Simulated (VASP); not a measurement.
# Cr (I4/mmm) in VASP: further runs

The runs below take Cr through single point, with PBE.

Everything below comes from runs of VASP 6.6.1. Logs are shortened: lines on timing, memory, paths and dates and some standing lists are left out, and cuts for length are marked.

**1. The cell of the first run**

It takes space group I4/mmm (No. 139, tetragonal). The conventional cell has a = 2.965 Å, b = 2.965 Å, c = 2.728 Å, α = 90.00°, β = 90.00°, γ = 90.00°. Within 3.3 Å of Cr (site symmetry 4/mmm) lie 14 Cr at 2.50 to 2.97 Å.

**2. Single point, PBE**

Input file INCAR:

```
PREC = Accurate
ENCUT = 520
EDIFF = 1E-6
ISMEAR = 0
SIGMA = 0.15
LREAL = F
LASPH = T
NELM = 60
ALGO = Fast
ISIF = 2
LWAVE = F
LCHARG = F
GGA = PE
NBANDS = 12
```

Input file KPOINTS:

```
regular mesh
0
Gamma
  26 26 26
```

Input file POSCAR:

```
Cr
1.0
   -1.4825895190      1.4825895190      1.3639823574
    1.4825895190     -1.4825895190      1.3639823574
    1.4825895190      1.4825895190     -1.3639823574
Cr
1
Direct
    0.0000000000      0.0000000000      0.0000000000
```

Potentials or basis: VASP PAW PBE potentials, release 64 (Cr_pv).

Started as:

```
> cat potpaw_PBE.64/Cr_pv/POTCAR > POTCAR
> mpirun -np 1 vasp_std > vasp.out
```

OUTCAR:

```text
PREC = Accurate
   ENCUT = 520
   EDIFF = 1E-6
   ISMEAR = 0
   LREAL = F
   LASPH = T
   NELM = 60
   ISIF = 2
   GGA = PE

 ion  position               nearest neighbor table
   1  0.000  0.000  0.000-

  LATTYP: Found a body centered tetragonal cell.
 ALAT       =     2.9651790380
 C/A-ratio  =     0.9199999999

  Lattice vectors:

 A1 = (  -1.4825895190,   1.4825895190,   1.3639823574)
 A2 = (   1.4825895190,  -1.4825895190,   1.3639823574)
 A3 = (   1.4825895190,   1.4825895190,  -1.3639823574)

Analysis of symmetry for initial positions (statically):
=====================================================================
 Subroutine PRICEL returns:
 Original cell was already a primitive cell.

 Routine SETGRP: Setting up the symmetry group for a
 body centered tetragonal supercell.

 Subroutine GETGRP returns: Found 16 space group operations
 (whereof 16 operations were pure point group operations)
 out of a pool of 16 trial point group operations.

The static configuration has the point symmetry D_4h.

Analysis of symmetry for dynamics (positions and initial velocities):
=====================================================================
 Subroutine PRICEL returns:
 Original cell was already a primitive cell.

 Routine SETGRP: Setting up the symmetry group for a
 body centered tetragonal supercell.

 Subroutine GETGRP returns: Found 16 space group operations
 (whereof 16 operations were pure point group operations)
 out of a pool of 16 trial point group operations.

The dynamic configuration has the point symmetry D_4h.

 Subroutine INISYM returns: Found 16 space group operations
 (whereof 16 operations are pure point group operations),
 and found     1 'primitive' translations

----------------------------------------------------------------------------------------

                                     Primitive cell

  volume of cell :      11.9925

  direct lattice vectors                    reciprocal lattice vectors
    -1.482589519  1.482589519  1.363982357     0.000000000  0.337247764  0.366573656
     1.482589519 -1.482589519  1.363982357     0.337247764  0.000000000  0.366573656
     1.482589519  1.482589519 -1.363982357     0.337247764  0.337247764  0.000000000

  length of vectors
     2.501317900  2.501317900  2.501317900     0.498108723  0.498108723  0.476940362

  position of ions in fractional coordinates (direct lattice)
     0.000000000  0.000000000  0.000000000

  ion indices of the primitive-cell ions
   primitive index   ion index
                 1           1

----------------------------------------------------------------------------------------

 KPOINTS: regular mesh

Automatic generation of k-mesh.
 Grid dimensions read from file:
 generate k-points for:   26   26   26

 Generating k-lattice:

  Cartesian coordinates                     Fractional coordinates (reciprocal lattice)
     0.000000000  0.012971068  0.014098987     0.038461538 -0.000000000  0.000000000
     0.012971068  0.000000000  0.014098987    -0.000000000  0.038461538  0.000000000
     0.012971068  0.012971068  0.000000000     0.000000000  0.000000000  0.038461538

  Length of vectors
     0.019158028  0.019158028  0.018343860

  Shift w.r.t. Gamma in fractional coordinates (k-lattice)
     0.000000000  0.000000000  0.000000000

 Subroutine IBZKPT returns following result:
 ===========================================

 Found   1330 irreducible k-points:

 Following reciprocal coordinates:
            Coordinates               Weight
  0.000000  0.000000  0.000000      1.000000
  0.038462 -0.000000  0.000000      8.000000
  0.076923 -0.000000  0.000000      8.000000
  0.115385  0.000000  0.000000      8.000000
  0.153846 -0.000000  0.000000      8.000000
  0.192308 -0.000000  0.000000      8.000000
[... 16 lines left out ...]
  0.346154  0.038462  0.000000     16.000000
  0.384615  0.038462  0.000000     16.000000
 [... further k-points ...]
   k-points           NKPTS =   1330   k-points in BZ     NKDIM =   1330   number of bands    NBANDS=     12
   number of dos      NEDOS =    301   number of ions     NIONS =      1
   total plane-waves  NPLWV =   8000
   dimension x,y,z NGX =    20 NGY =   20 NGZ =   20
   dimension x,y,z NGXF=    40 NGYF=   40 NGZF=   40
   ions per type =               1
   NGX,Y,Z   is equivalent  to a cutoff of  13.29, 13.29, 13.29 a.u.
   NGXF,Y,Z  is equivalent  to a cutoff of  26.59, 26.59, 26.59 a.u.
 SYSTEM =  unknown system
   PREC   = accura    normal or accurate (medium, high low for compatibility)
   ISTART =      0    job   : 0-new  1-cont  2-samecut
   ICHARG =      2    charge: 1-file 2-atom 10-const
   ISPIN  =      1    spin polarized calculation?
   LNONCOLLINEAR =      F non collinear calculations
   LSORBIT =      F    spin-orbit coupling
   LASPH  =      T    aspherical Exc in radial PAW
   ENCUT  =  520.0 eV  38.22 Ry    6.18 a.u.   4.65  4.65  4.65*2*pi/ulx,y,z
   NELM   =     60;   NELMIN=  2; NELMDL= -5     # of ELM steps
   EDIFF  = 0.1E-05   stopping-criterion for ELM
   LREAL  =      F    real-space projection
   EDIFFG = 0.1E-04   stopping-criterion for IOM
   NSW    =      0    number of steps for IOM
   IBRION =     -1    ionic relax: 0-MD 1-quasi-New 2-CG
   NFREE  =      0    steps in history (QN), initial steepest desc. (CG)
   ISIF   =      2    stress and relaxation
   ISYM   =      2    0-nonsym 1-usesym 2-fastsym
   POTIM  = 0.5000    time-step for ionic-motion
   TEBEG  =    0.0;   TEEND  =   0.0 temperature during run
   PSTRESS=    0.0 pullay stress
   NELECT =      12.0000    total number of electrons
   NUPDOWN=      -1.0000    fix difference up-down
   EMIN   =  10.00;   EMAX   =-10.00  energy-range for DOS
   EFERMI =   0.00;   METHOD = LEGACY
   ISMEAR =     0;   SIGMA  =   0.15  broadening in eV -4-tet -1-fermi 0-gaus
   EFERMI_NEDOS =   21; number of points for ismear=-14 and -15
   IALGO  =     68    algorithm
   IMIX   =      4    mixing-type and parameters
     AMIX     =   0.40;   BMIX     =  1.00
     AMIX_MAG =   1.60;   BMIX_MAG =  1.00
  volume/ion in A,a.u.               =      11.99        80.93
  Fermi-wavevector in a.u.,A,eV,Ry     =   1.637439  3.094310 36.480015  2.681205
  Thomas-Fermi vector in A             =   2.728578
[... 46 lines left out ...]

 k-point     2 :       0.0385   -0.0000    0.0000
  band No.  band energies     occupation
      1     -32.3397      2.00000
      2     -32.3373      2.00000
      3     -32.2868      2.00000
      4       2.7947      2.00000
      5       9.1746      2.00000
      6       9.8558      2.00000
      7       9.8670      2.00000
      8      11.1320      0.00000
      9      11.8277      0.00000
     10      17.5491      0.00000
     11      31.7929      0.00000
     12      31.8847      0.00000

 k-point     3 :       0.0769   -0.0000    0.0000
  band No.  band energies     occupation
      1     -32.3654      2.00000
      2     -32.3489      2.00000
      3     -32.2989      2.00000
      4       2.9881      2.00000
      5       9.1902      2.00000
      6       9.8271      2.00000
      7       9.8977      2.00000
      8      11.1439      0.00000
      9      11.7661      0.00000
     10      17.5491      0.00000
     11      31.6071      0.00000
     12      32.0063      0.00000

 k-point     4 :       0.1154    0.0000    0.0000
  band No.  band energies     occupation
      1     -32.4171      2.00000
      2     -32.3675      2.00000
      3     -32.3076      2.00000
      4       3.3020      2.00000
      5       9.1609      2.00000
      6       9.7668      2.00000
      7      10.0072      1.99997
      8      11.1713      0.00000
      9      11.6867      0.00000
     10      17.5490      0.00000
     11      31.1806      0.00000
     12      32.1926      0.00000

 k-point     5 :       0.1538   -0.0000    0.0000
  band No.  band energies     occupation
      1     -32.4901      2.00000
      2     -32.3920      2.00000
      3     -32.3135      2.00000
      4       3.7220      2.00000
      5       9.0621      2.00000
      6       9.6680      2.00000
      7      10.2234      1.96584
      8      11.2222      0.00000
      9      11.6140      0.00000
     10      17.5489      0.00000
     11      30.3896      0.00000
     12      31.7918      0.00000

 k-point     6 :       0.1923   -0.0000    0.0000
  band No.  band energies     occupation
      1     -32.5774      2.00000
      2     -32.4208      2.00000
      3     -32.3186      2.00000
      4       4.2250      2.00000
      5       8.9107      2.00000
      6       9.5423      2.00000
      7      10.5316      0.43097
      8      11.2990      0.00000
      9      11.5680      0.00000
     10      17.5488      0.00000
     11      29.2757      0.00000
     12      31.0721      0.00000

 k-point     7 :       0.2308   -0.0000    0.0000
  band No.  band energies     occupation
      1     -32.6729      2.00000
      2     -32.4524      2.00000
      3     -32.3234      2.00000
      4       4.7734      2.00000
      5       8.7319      2.00000
      6       9.4298      2.00000
      7      10.9062      0.00002
      8      11.3852      0.00000
      9      11.5684      0.00000
     10      17.5485      0.00000
     11      27.9617      0.00000
     12      30.3226      0.00000

 k-point     8 :       0.2692   -0.0000    0.0000
  band No.  band energies     occupation
      1     -32.7705      2.00000
      2     -32.4847      2.00000
      3     -32.3281      2.00000
      4       5.3082      2.00000
      5       8.5452      2.00000
      6       9.3987      2.00000
      7      11.3227      0.00000
      8      11.4400      0.00000
      9      11.6451      0.00000
     10      17.5483      0.00000
     11      26.5476      0.00000
     12      29.5634      0.00000
[... 166 lines left out ...]
 k-point    20 :       0.2308    0.0385   -0.0000
  band No.  band energies     occupation
      1     -32.7293      2.00000
      2     -32.4667      2.00000
      3     -32.3342      2.00000
      4       5.1088      2.00000
      5       8.6393      2.00000
      6       9.3526      2.00000
      7      11.1362      0.00000
      8      11.3769      0.00000
      9      11.6729      0.00000
     10      17.5484      0.00000
     11      27.2013      0.00000
     12      29.8457      0.00000

 k-point    21 :       0.2692    0.0385    0.0000
  band No.  band energies     occupation
      1     -32.8239      2.00000
      2     -32.4997      2.00000
      3     -32.3384      2.00000
      4       5.6037      2.00000
      5       8.4540      2.00000
      6       9.3925      2.00000
      7      11.3802      0.00000
      8      11.5780      0.00000
      9      11.8156      0.00000
     10      17.5480      0.00000
     11      25.7721      0.00000
     12      29.1052      0.00000

 k-point    22 :       0.3077    0.0385    0.0000
  band No.  band energies     occupation
      1     -32.9119      2.00000
      2     -32.5306      2.00000
      3     -32.3421      2.00000
      4       5.9652      2.00000
      5       8.2827      2.00000
      6       9.6249      2.00000
      7      11.4164      0.00000
      8      11.9376      0.00000
      9      12.0370      0.00000
     10      17.5475      0.00000
     11      24.3438      0.00000
     12      28.4171      0.00000

 k-point    23 :       0.3462    0.0385    0.0000
  band No.  band energies     occupation
      1     -32.9885      2.00000
      2     -32.5578      2.00000
      3     -32.3453      2.00000
      4       6.1604      2.00000
      5       8.1351      2.00000
      6      10.0556      1.99978
      7      11.4701      0.00000
      8      12.0759      0.00000
      9      12.4502      0.00000
     10      17.5467      0.00000
     11      22.9824      0.00000
     12      27.8233      0.00000

 k-point    24 :       0.3846    0.0385    0.0000
  band No.  band energies     occupation
      1     -33.0493      2.00000
      2     -32.5797      2.00000
      3     -32.3476      2.00000
      4       6.2289      2.00000
      5       8.0191      2.00000
      6      10.5804      0.21233
      7      11.5444      0.00000
      8      12.1860      0.00000
      9      12.8237      0.00000
     10      17.5453      0.00000
     11      21.7704      0.00000
     12      27.3535      0.00000

 [... further k-points ...]
[... 5 lines left out ...]
  --------------------------------------------------------------------------------------
  -------------------------------------------------------------------------------------
  Total       -1.2680581     -1.2680581      0.6991933      0.0000000      0.0000000     -0.0000000
  in kB     -169.4100411   -169.4100411     93.4108285      0.0000000      0.0000000     -0.0000000
  external PRESSURE =     -81.8030846 kB  Pullay stress =       0.0000000 kB

 VOLUME and BASIS-vectors are now :
 -----------------------------------------------------------------------------
  energy-cutoff  :      520.00
  volume of cell :       11.99
      direct lattice vectors                 reciprocal lattice vectors
    -1.482589519  1.482589519  1.363982357     0.000000000  0.337247764  0.366573656
     1.482589519 -1.482589519  1.363982357     0.337247764  0.000000000  0.366573656
     1.482589519  1.482589519 -1.363982357     0.337247764  0.337247764  0.000000000

 POSITION                                       TOTAL-FORCE (eV/Angst)
 -----------------------------------------------------------------------------------
      0.00000      0.00000      0.00000        -0.000000      0.000000      0.000000
 -----------------------------------------------------------------------------------
    total drift:                                0.000000     -0.000000      0.000000

  FREE ENERGIE OF THE ION-ELECTRON SYSTEM (eV)
  ---------------------------------------------------
  free  energy   TOTEN  =        -9.4502883729 eV

  energy  without entropy=       -9.4411217648  energy(sigma->0) =       -9.44570507
```

Run time: 2.8 min. Hardware: 1 thread of AMD EPYC 7R43 (Zen 3), shared host; peak memory 0.25 GiB.

What came out:

| Property | Result |
| --- | --- |
| Free energy | -9.4503 eV |
| Pressure | -8.2 GPa |
| Band gap on the k mesh | zero (band 6 reaches 12.73 eV, above the bottom of band 7 at 9.65 eV) |

Levels at points of the mesh, in eV from the Fermi level:
| k point | band 2 | band 3 | band 4 | band 5 | band 6 | band 7 | band 8 | band 9 | band 10 | band 11 |
| --- | --- | --- | --- | --- | --- | --- | --- | --- | --- | --- |
| (0.00, 0.00, 0.00) | -42.78 | -42.73 | -7.72 | -1.29 | -0.58 | -0.58 | 0.68 | 1.40 | 7.10 | 21.39 |
| (0.50, 0.00, 0.00) | -43.05 | -42.79 | -4.26 | -2.56 | 1.06 | 1.31 | 1.79 | 2.68 | 7.09 | 9.79 |
| (0.50, 0.50, 0.00) | -42.95 | -42.76 | -4.20 | -1.76 | 0.55 | 0.59 | 1.19 | 2.63 | 7.09 | 8.96 |
| (0.50, 0.50, 0.50) | -43.38 | -43.20 | -4.20 | -3.96 | 2.29 | 2.29 | 2.42 | 7.10 | 9.29 | 9.29 |

Caveat: the run has no spin polarisation. Spin polarisation is off, so any magnetic state and its effect on volume and gap are missing.

**3. Single point, PBE**

Input file INCAR:

```
SYSTEM = Cr
  PREC = Accurate
  ENCUT = 520
  EDIFF = 1E-6
  ISMEAR = 0
  SIGMA = 0.15
  LREAL = .FALSE.
  LASPH = .TRUE.
  NELM = 60
  ALGO = Fast
  ISIF = 2
  LWAVE = .FALSE.
  LCHARG = .FALSE.
  GGA = PE
  NBANDS = 12
```

Input file KPOINTS:

```
regular mesh
0
G
  26 26 26
  0 0 0
```

Input file POSCAR:

```
Cr
1.0
   -1.3968592230      1.3968592230      1.5365451453
    1.3968592230     -1.3968592230      1.5365451453
    1.3968592230      1.3968592230     -1.5365451453
Cr
1
Direct
    0.0000000000      0.0000000000      0.0000000000
```

Potentials or basis: VASP PAW PBE potentials, release 64 (Cr_pv).

Started as:

```
> cat potpaw_PBE.64/Cr_pv/POTCAR > POTCAR
> mpirun -np 1 vasp_std > vasp.out
```

Wall time 4.1 min (1 thread of AMD EPYC 7R43 (Zen 3), shared host); peak memory 0.25 GiB.

Results (log left out):

```yaml
Free_energy: -9.4392 eV
Pressure: -8.0 GPa
Band_gap_on_the_k_mesh: zero (band 6 reaches 12.67 eV, above the bottom of band 7 at 9.86 eV)
```

Stress tensor (GPa, compression positive):
```
  0.80   0.00   0.00
  0.00   0.80   0.00
  0.00   0.00 -25.51
```

Levels at points of the mesh, in eV from the Fermi level:
| k point | band 4 | band 5 | band 6 | band 7 | band 8 | band 9 |
| --- | --- | --- | --- | --- | --- | --- |
| (0.00, 0.00, 0.00) | -7.72 | -1.03 | -1.03 | -0.35 | 0.66 | 1.38 |
| (0.50, 0.00, 0.00) | -4.21 | -1.99 | 0.57 | 0.79 | 1.54 | 2.61 |
| (0.50, 0.50, 0.00) | -4.29 | -2.86 | 1.57 | 1.61 | 1.68 | 2.74 |
| (0.50, 0.50, 0.50) | -4.21 | -3.93 | 2.22 | 2.38 | 2.38 | 7.09 |

Caveat: the run has no spin polarisation. Spin polarisation is off, so any magnetic state and its effect on volume and gap are missing.

**4. Single point, PBE**

This run uses another cell than the first one, of the same volume but with other edges.

Input file INCAR:

```
SYSTEM = Cr
ALGO = Fast
EDIFF = 1E-6
ENCUT = 520
GGA = PE
ISIF = 2
ISMEAR = 0
LASPH = .TRUE.
LCHARG = .FALSE.
LREAL = .FALSE.
LWAVE = .FALSE.
NBANDS = 12
NELM = 100
PREC = Accurate
SIGMA = 0.15
```

Input file KPOINTS:

```
k-points
0
G
  26 26 26
  0 0 0
```

Input file POSCAR:

```
Cr
1.0
   -1.6646096801      1.6646096801      1.0819962920
    1.6646096801     -1.6646096801      1.0819962920
    1.6646096801      1.6646096801     -1.0819962920
Cr
1
Direct
    0.0000000000      0.0000000000      0.0000000000
```

Started as:

```
> cat potpaw_PBE.64/Cr_pv/POTCAR > POTCAR
> mpirun -np 1 vasp_std > vasp.out
```

Run time: 5 min. Hardware: 1 thread of AMD EPYC 7R43 (Zen 3), shared host; peak memory 0.25 GiB.

Results (log left out):

* Free energy: -8.8280 eV
* Pressure: 9.8 GPa
* Band gap on the k mesh: zero (band 6 reaches 13.14 eV, above the bottom of band 7 at 9.46 eV)

Stress tensor (GPa, compression positive):
```
-9.26  0.00  0.00
 0.00 -9.26  0.00
 0.00  0.00 47.84
```

Levels at points of the mesh, in eV from the Fermi level:
```
           k point  band 3  band 4  band 5  band 6  band 7  band 8  band 9  band 10
(0.00, 0.00, 0.00)  -42.13   -7.81   -2.86   -2.23    1.47    1.47    1.61     7.23
(0.50, 0.00, 0.00)  -43.00   -4.36   -3.38    0.65    1.80    3.12    3.41     7.23
(0.50, 0.50, 0.00)  -42.20   -4.32   -2.07   -1.30    0.17    1.16    2.85     6.77
(0.50, 0.50, 0.50)  -42.27   -4.69   -4.02    2.45    2.71    2.71    5.47     5.47
```

Caveat: the run has no spin polarisation. Spin polarisation is off, so any magnetic state and its effect on volume and gap are missing.

**5. Overview**

```tsv
cell	gap on the mesh (eV)	pressure (GPa)
a = 2.501 Å, angles 107.3, 107.3, 113.9°, 1 atom	none	-8.2
a = 2.503 Å, angles 112.1, 112.1, 104.2°, 1 atom	none	-8.0
a = 2.591 Å, angles 100.0, 100.0, 130.6°, 1 atom	none	9.8
```

Alike in all rows: task single point; level PBE; potentials or basis VASP PAW PBE potentials, release 64 (Cr_pv); no spin polarisation; k mesh 26 × 26 × 26; cutoff (eV) 520; smearing gaussian 0.15 eV.

Caveats: the run has no spin polarisation.

Absolute energies hang on the potentials; compare differences alone.
